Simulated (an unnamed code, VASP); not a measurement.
**HRu28O in VASP and in the unnamed code**

```xyz
30
Lattice="5.4120 0.0000 0.0000 2.7060 4.6869 0.0000 0.0000 0.0000 30.2460" Properties=species:S:1:pos:R:3 pbc="T T T"
Ru    0.0033    0.0019    8.7377
Ru    1.3533    0.7813   10.7994
Ru   -0.0044   -0.0026   12.9574
Ru    1.3535    0.7815   15.1021
Ru   -0.0007   -0.0004   17.2757
Ru    1.3557    0.7827   19.3909
Ru   -0.0636   -0.0367   21.5499
Ru    1.3523    2.3406    8.7382
Ru    2.7042    3.1244   10.8065
Ru    1.3532    2.3479   12.9606
Ru    2.7048    3.1249   15.1260
Ru    1.3547    2.3474   17.2847
Ru    2.6941    3.1368   19.4313
Ru    1.3773    2.4219   21.5926
Ru    2.7032    0.0008    8.7382
Ru    4.0579    0.7797   10.8065
Ru    2.7099   -0.0021   12.9606
Ru    4.0586    0.7800   15.1260
Ru    2.7103   -0.0005   17.2847
Ru    4.0636    0.7647   19.4313
Ru    2.7861   -0.0182   21.5926
Ru    4.0627    2.3456    8.7283
Ru    5.4136    3.1255   10.8060
Ru    4.0583    2.3430   12.9483
Ru    5.4146    3.1261   15.1224
Ru    4.0606    2.3444   17.2450
Ru    5.4381    3.1397   19.4475
Ru    4.0377    2.3311   21.4758
O     1.3581    0.7841   22.7310
H     5.3562    3.0924   22.5889
```

Alike in both runs: functional PBE; k mesh 8 × 8 × 1; occupations gaussian, width 0.1 eV; no spin polarisation.

The unnamed code relaxed the structure, and its values are those at the end. VASP's run is a single point on that final structure, the one shown.

|  | VASP | unnamed code |
| --- | --- | --- |
| version | VASP 6.6.1 | unnamed code |
| potentials or method | VASP PAW PBE potentials, release 64 (Ru_pv, O, H) | scalar-relativistic, plane waves, PAW |
| plane-wave cutoff (eV) | 520 | 420 |
| valence electrons in the cell | 399 | 455 |

```tsv
	VASP	unnamed code	unnamed code less VASP
gap on the k mesh at the Fermi level (eV)	none	none	-
rms of the force components (eV/Å)	0.009	0.002	-0.0072
```

A gap of «none» marks a metal or a gap that the smearing closes. With one functional, cell and mesh, what is left measures potentials, basis and numerics. VASP's potentials hold 399 valence electrons a cell and the unnamed code's 455, so a difference there can come from the potentials and not from the codes. The unnamed code's warnings: xc potential rough in thin density.

Run times:

|  | VASP | unnamed code |
| --- | --- | --- |
| wall time | not given | 253 s |
| run on | 1 MPI rank | 8 threads |
| processor | Intel Xeon 8481C | Intel Xeon 6975P-C (Granite Rapids) |
| GPUs | 1 NVIDIA H100 GPU | none |
| launch command | `mpirun -np 1 vasp_std > vasp.out` | `dft run input.yaml --threads 8 --pin off --max-ram 20480MiB --backend cpu --events-out ev --progress --plain --runs-dir out` |

Each run was timed once on a shared host, so it is rough. The unnamed code's time covers its whole relaxation, of 6 steps. The unnamed code was a development build.
